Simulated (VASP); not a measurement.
# SnTeS4 (I-4m2) in VASP: single point with PBE

Aim: the single point of SnTeS4 with PBE.

Everything below comes from runs of VASP 6.6.1. Logs are shortened: lines on timing, memory, paths and dates and some standing lists are left out, and cuts for length are marked.

## 1. The cell of the first run

The structure is tetragonal, space group I-4m2 (No. 119). The conventional cell has a = 6.203 Å, b = 6.203 Å, c = 7.390 Å, α = 90.00°, β = 90.00°, γ = 90.00°. Sn (site symmetry -4m2) has 8 S at 2.87 Å and 2 Te at 3.69 Å within 3.8 Å. Within 3.8 Å of Te (site symmetry -4m2) lie 8 S at 2.87 Å and 2 Sn at 3.69 Å. S (site symmetry 2) has 6 S at 2.86 to 3.71 Å and 2 Sn at 2.87 Å and 2 Te at 2.87 Å within 3.8 Å.

The cell was generated, and may not be a known phase.

## 2. Single point, PBE

Input file INCAR:

```
PREC = Accurate
ENCUT = 500
EDIFF = 1E-6
ISMEAR = 0
SIGMA = 0.15
LREAL = F
LASPH = T
NELM = 120
ALGO = Normal
ISIF = 2
LWAVE = F
LCHARG = F
GGA = PE
NBANDS = 31
GGA_COMPAT = F
```

Input file KPOINTS:

```
regular mesh
0
Gamma
  3 3 3
```

Input file POSCAR:

```
SnTeS4
1.0
   -3.1017149154      3.1017149154      3.6949263427
    3.1017149154     -3.1017149154      3.6949263427
    3.1017149154      3.1017149154     -3.6949263427
Sn Te S
1 1 4
Direct
    0.5000000000      0.5000000000      0.0000000000
    0.0000000000      0.0000000000      0.0000000000
    0.5192574725      0.0192574725      0.0385149451
    0.9807425275      0.4807425275      0.9614850549
    0.9807425275      0.0192574725      0.5000000000
    0.5192574725      0.4807425275      0.5000000000
```

Potentials or basis: VASP PAW PBE potentials, release 64 (Sn_d, Te, S).

Launch:

```console
$ cat potpaw_PBE.64/Sn_d/POTCAR potpaw_PBE.64/Te/POTCAR potpaw_PBE.64/S/POTCAR > POTCAR
$ mpirun -np 1 vasp_std > vasp.out
```

OUTCAR:

```text
PREC = Accurate
   ENCUT = 500
   EDIFF = 1E-6
   ISMEAR = 0
   LREAL = F
   LASPH = T
   NELM = 120
   ISIF = 2
   GGA = PE

 ion  position               nearest neighbor table
   1  0.500  0.500  0.000-   3 2.87   4 2.87   6 2.87   6 2.87   5 2.87   5 2.87   3 2.87   4 2.87
                             2 3.69   2 3.69
   2  0.000  0.000  0.000-   3 2.87   4 2.87   5 2.87   5 2.87   6 2.87   6 2.87   3 2.87   4 2.87
                             1 3.69   1 3.69
   3  0.519  0.019  0.039-   1 2.87   2 2.87   1 2.87   2 2.87
   4  0.981  0.481  0.961-   1 2.87   2 2.87   1 2.87   2 2.87
   5  0.981  0.019  0.500-   1 2.87   2 2.87   2 2.87   1 2.87
   6  0.519  0.481  0.500-   2 2.87   1 2.87   1 2.87   2 2.87

  LATTYP: Found a body centered tetragonal cell.
 ALAT       =     6.2034298308
 C/A-ratio  =     1.1912527242

  Lattice vectors:

 A1 = (  -3.1017149154,   3.1017149154,   3.6949263427)
 A2 = (   3.1017149154,  -3.1017149154,   3.6949263427)
 A3 = (   3.1017149154,   3.1017149154,  -3.6949263427)

Analysis of symmetry for initial positions (statically):
=====================================================================
 Subroutine PRICEL returns:
 Original cell was already a primitive cell.

 Routine SETGRP: Setting up the symmetry group for a
 body centered tetragonal supercell.

 Subroutine GETGRP returns: Found  8 space group operations
 (whereof  8 operations were pure point group operations)
 out of a pool of 16 trial point group operations.

The static configuration has the point symmetry D_2d.

Analysis of symmetry for dynamics (positions and initial velocities):
=====================================================================
 Subroutine PRICEL returns:
 Original cell was already a primitive cell.

 Routine SETGRP: Setting up the symmetry group for a
 body centered tetragonal supercell.

 Subroutine GETGRP returns: Found  8 space group operations
 (whereof  8 operations were pure point group operations)
 out of a pool of 16 trial point group operations.

The dynamic configuration has the point symmetry D_2d.

 Subroutine INISYM returns: Found  8 space group operations
 (whereof  8 operations are pure point group operations),
 and found     1 'primitive' translations

----------------------------------------------------------------------------------------

                                     Primitive cell

  volume of cell :     142.1902

  direct lattice vectors                    reciprocal lattice vectors
    -3.101714915  3.101714915  3.694926343     0.000000000  0.161201146  0.135320695
     3.101714915 -3.101714915  3.694926343     0.161201146  0.000000000  0.135320695
     3.101714915  3.101714915 -3.694926343     0.161201146  0.161201146  0.000000000

  length of vectors
     5.735307447  5.735307447  5.735307447     0.210469713  0.210469713  0.227972847

  position of ions in fractional coordinates (direct lattice)
     0.500000000  0.500000000  0.000000000
     0.000000000  0.000000000  0.000000000
     0.519257473  0.019257473  0.038514945
     0.980742527  0.480742527  0.961485055
     0.980742527  0.019257473  0.500000000
     0.519257473  0.480742527  0.500000000

  ion indices of the primitive-cell ions
   primitive index   ion index
                 1           1
                 2           2
                 3           3
                 4           4
                 5           5
                 6           6

----------------------------------------------------------------------------------------

 KPOINTS: regular mesh

Automatic generation of k-mesh.
 Grid dimensions read from file:
 generate k-points for:    3    3    3

 Generating k-lattice:

  Cartesian coordinates                     Fractional coordinates (reciprocal lattice)
     0.000000000  0.053733715  0.045106898     0.333333333 -0.000000000  0.000000000
     0.053733715  0.000000000  0.045106898    -0.000000000  0.333333333  0.000000000
     0.053733715  0.053733715  0.000000000     0.000000000  0.000000000  0.333333333

  Length of vectors
     0.070156571  0.070156571  0.075990949

  Shift w.r.t. Gamma in fractional coordinates (k-lattice)
     0.000000000  0.000000000  0.000000000

 Subroutine IBZKPT returns following result:
 ===========================================

 Found      6 irreducible k-points:

 Following reciprocal coordinates:
            Coordinates               Weight
  0.000000  0.000000  0.000000      1.000000
  0.333333  0.000000 -0.000000      8.000000
  0.333333  0.333333 -0.000000      8.000000
 -0.333333  0.333333  0.000000      4.000000
 -0.333333  0.333333  0.333333      4.000000
 -0.333333 -0.333333  0.333333      2.000000
   k-points           NKPTS =      6   k-points in BZ     NKDIM =      6   number of bands    NBANDS=     31
   number of dos      NEDOS =    301   number of ions     NIONS =      6
   total plane-waves  NPLWV =  74088
   dimension x,y,z NGX =    42 NGY =   42 NGZ =   42
   dimension x,y,z NGXF=    84 NGYF=   84 NGZF=   84
   ions per type =               1   1   4
   NGX,Y,Z   is equivalent  to a cutoff of  12.17, 12.17, 12.17 a.u.
   NGXF,Y,Z  is equivalent  to a cutoff of  24.35, 24.35, 24.35 a.u.
 SYSTEM =  unknown system
   PREC   = accura    normal or accurate (medium, high low for compatibility)
   ISTART =      0    job   : 0-new  1-cont  2-samecut
   ICHARG =      2    charge: 1-file 2-atom 10-const
   ISPIN  =      1    spin polarized calculation?
   LNONCOLLINEAR =      F non collinear calculations
   LSORBIT =      F    spin-orbit coupling
   LASPH  =      T    aspherical Exc in radial PAW
   ENCUT  =  500.0 eV  36.75 Ry    6.06 a.u.  10.46 10.46 10.46*2*pi/ulx,y,z
   NELM   =    120;   NELMIN=  2; NELMDL= -5     # of ELM steps
   EDIFF  = 0.1E-05   stopping-criterion for ELM
   LREAL  =      F    real-space projection
   EDIFFG = 0.1E-04   stopping-criterion for IOM
   NSW    =      0    number of steps for IOM
   IBRION =     -1    ionic relax: 0-MD 1-quasi-New 2-CG
   NFREE  =      0    steps in history (QN), initial steepest desc. (CG)
   ISIF   =      2    stress and relaxation
   ISYM   =      2    0-nonsym 1-usesym 2-fastsym
   POTIM  = 0.5000    time-step for ionic-motion
   TEBEG  =    0.0;   TEEND  =   0.0 temperature during run
   PSTRESS=    0.0 pullay stress
   NELECT =      44.0000    total number of electrons
   NUPDOWN=      -1.0000    fix difference up-down
   EMIN   =  10.00;   EMAX   =-10.00  energy-range for DOS
   EFERMI =   0.00;   METHOD = LEGACY
   ISMEAR =     0;   SIGMA  =   0.15  broadening in eV -4-tet -1-fermi 0-gaus
   EFERMI_NEDOS =   21; number of points for ismear=-14 and -15
   IALGO  =     38    algorithm
   IMIX   =      4    mixing-type and parameters
     AMIX     =   0.40;   BMIX     =  1.00
     AMIX_MAG =   1.60;   BMIX_MAG =  1.00
  volume/ion in A,a.u.               =      23.70       159.92
  Fermi-wavevector in a.u.,A,eV,Ry     =   1.107310  2.092512 16.682585  1.226135
  Thomas-Fermi vector in A             =   2.243823
   LORBIT       =      0    0 simple, 1 ext, 2 COOP (PROOUT), +10 PAW based schemes
   GGA     = PE    functional components
   LHFCALC =     F    Hartree Fock is set to
   AEXX    =    0.0000 exact exchange contribution
   IVDW    =     0    specifies the selected vdW correction
   LEPSILON=     F    determine dielectric tensor
   LRPA    =     F    only Hartree local field effects (RPA)
 non-spin polarized calculation
 Gauss-broadening in eV      SIGMA  =   0.15
  energy-cutoff  :      500.00
  volume of cell :      142.19
 maximum number of plane-waves:      3637
 NGX is ok and might be reduce to    42

 number of electron      44.0000011 magnetization

 Free energy of the ion-electron system (eV)
  ---------------------------------------------------
  ext. energy  EPLUGINS =         0.00000000
  ---------------------------------------------------
  free energy    TOTEN  =       -20.99848263 eV

  energy without entropy =      -20.95745759  energy(sigma->0) =      -20.97797011

 E-fermi :   5.4344     XC(G=0):  -9.5297

 val. band max:        5.3007446293   @ k =   0.3333   0.3333  -0.0000
 cond. band min:       5.4464255909   @ k =   0.3333   0.0000  -0.0000
 fundamental gap:      0.1456809616
 Fermi energy:         5.4343563276

 k-point     1 :       0.0000    0.0000    0.0000
  band No.  band energies     occupation
      1     -15.6379      2.00000
      2     -15.6379      2.00000
      3     -15.6296      2.00000
      4     -15.6263      2.00000
      5     -15.6168      2.00000
      6      -9.4340      2.00000
[... 23 lines left out ...]
     30      11.8411      0.00000
     31      11.8411      0.00000

 k-point     2 :       0.3333    0.0000   -0.0000
  band No.  band energies     occupation
      1     -15.6361      2.00000
      2     -15.6357      2.00000
      3     -15.6277      2.00000
      4     -15.6263      2.00000
      5     -15.6169      2.00000
      6      -8.9539      2.00000
[... 23 lines left out ...]
     30      10.4746      0.00000
     31      12.0522      0.00000

 k-point     3 :       0.3333    0.3333   -0.0000
  band No.  band energies     occupation
      1     -15.6361      2.00000
      2     -15.6330      2.00000
      3     -15.6274      2.00000
      4     -15.6263      2.00000
      5     -15.6170      2.00000
      6      -8.3858      2.00000
[... 23 lines left out ...]
     30      12.2482      0.00000
     31      12.4961      0.00000

 k-point     4 :      -0.3333    0.3333    0.0000
  band No.  band energies     occupation
      1     -15.6383      2.00000
      2     -15.6329      2.00000
      3     -15.6287      2.00000
      4     -15.6261      2.00000
      5     -15.6169      2.00000
      6      -8.8738      2.00000
[... 23 lines left out ...]
     30      10.7042      0.00000
     31      11.9912      0.00000

 k-point     5 :      -0.3333    0.3333    0.3333
  band No.  band energies     occupation
      1     -15.6332      2.00000
      2     -15.6331      2.00000
      3     -15.6267      2.00000
      4     -15.6267      2.00000
      5     -15.6172      2.00000
      6      -8.3319      2.00000
[... 23 lines left out ...]
     30      11.3371      0.00000
     31      12.1199      0.00000

 k-point     6 :      -0.3333   -0.3333    0.3333
  band No.  band energies     occupation
      1     -15.6331      2.00000
      2     -15.6331      2.00000
      3     -15.6266      2.00000
      4     -15.6265      2.00000
      5     -15.6172      2.00000
      6      -8.6606      2.00000
[... 23 lines left out ...]
     30      11.0693      0.00000
     31      12.0567      0.00000

------------------------ aborting loop because EDIFF is reached ----------------------------------------

  FORCE on cell =-STRESS in cart. coord.  units (eV):
  Direction    XX          YY          ZZ          XY          YZ          ZX
  --------------------------------------------------------------------------------------
  -------------------------------------------------------------------------------------
  Total       -0.0086701     -0.0086701      0.0865132      0.0000000     -0.0000000      0.0000000
  in kB       -0.0976939     -0.0976939      0.9748176      0.0000000     -0.0000000      0.0000000
  external PRESSURE =       0.2598099 kB  Pullay stress =       0.0000000 kB

 VOLUME and BASIS-vectors are now :
 -----------------------------------------------------------------------------
  energy-cutoff  :      500.00
  volume of cell :      142.19
      direct lattice vectors                 reciprocal lattice vectors
    -3.101714915  3.101714915  3.694926343     0.000000000  0.161201146  0.135320695
     3.101714915 -3.101714915  3.694926343     0.161201146  0.000000000  0.135320695
     3.101714915  3.101714915 -3.694926343     0.161201146  0.161201146  0.000000000

 POSITION                                       TOTAL-FORCE (eV/Angst)
 -----------------------------------------------------------------------------------
      0.00000      0.00000      3.69493         0.000000     -0.000000     -0.000000
      0.00000      0.00000      0.00000         0.000000     -0.000000     -0.000000
     -1.43140      1.67032      1.84746        -0.018090     -0.018090     -0.000000
      1.43140      4.53311      1.84746         0.018090      0.018090      0.000000
     -1.43140      4.53311      1.84746        -0.018090      0.018090     -0.000000
      1.43140      1.67032      1.84746         0.018090     -0.018090      0.000000
 -----------------------------------------------------------------------------------
    total drift:                               -0.000000      0.000000     -0.000000

  FREE ENERGIE OF THE ION-ELECTRON SYSTEM (eV)
  ---------------------------------------------------
  free  energy   TOTEN  =       -20.9984826324 eV

  energy  without entropy=      -20.9574575881  energy(sigma->0) =      -20.97797011
```

It took 42 s on 1 thread of Intel Xeon 8481C, shared host; peak memory 0.26 GiB.

What came out:

* Free energy: -20.9985 eV
* Pressure: 0.0 GPa
* Largest force: 0.026 eV/Å
* Band gap on the k mesh: zero (bands 22 and 23 overlap by 0.67 eV)

Forces in eV/Å, atoms in the order of the input:
```
Sn   0.000  0.000  0.000
Te   0.000  0.000  0.000
S   -0.018 -0.018  0.000
S    0.018  0.018  0.000
S   -0.018  0.018  0.000
S    0.018 -0.018  0.000
```

Levels at points of the mesh, in eV from the Fermi level:
```
           k point  band 17  band 18  band 19  band 20  band 21  band 22  band 23  band 24  band 25  band 26
(0.00, 0.00, 0.00)    -3.66    -3.43    -0.63    -0.29    -0.29     0.39     1.33     2.71     3.00     3.02
```

Caveat: the k points lie up to 0.44 Å⁻¹ apart, too coarse for converged energies and pressures of a metal; semilocal functionals underestimate gaps, and a narrow one can read as zero; spin-orbit coupling is left out, which moves the levels of the heavy elements.

The gap in the log of VASP goes by the Fermi energy; the results here count the filled bands.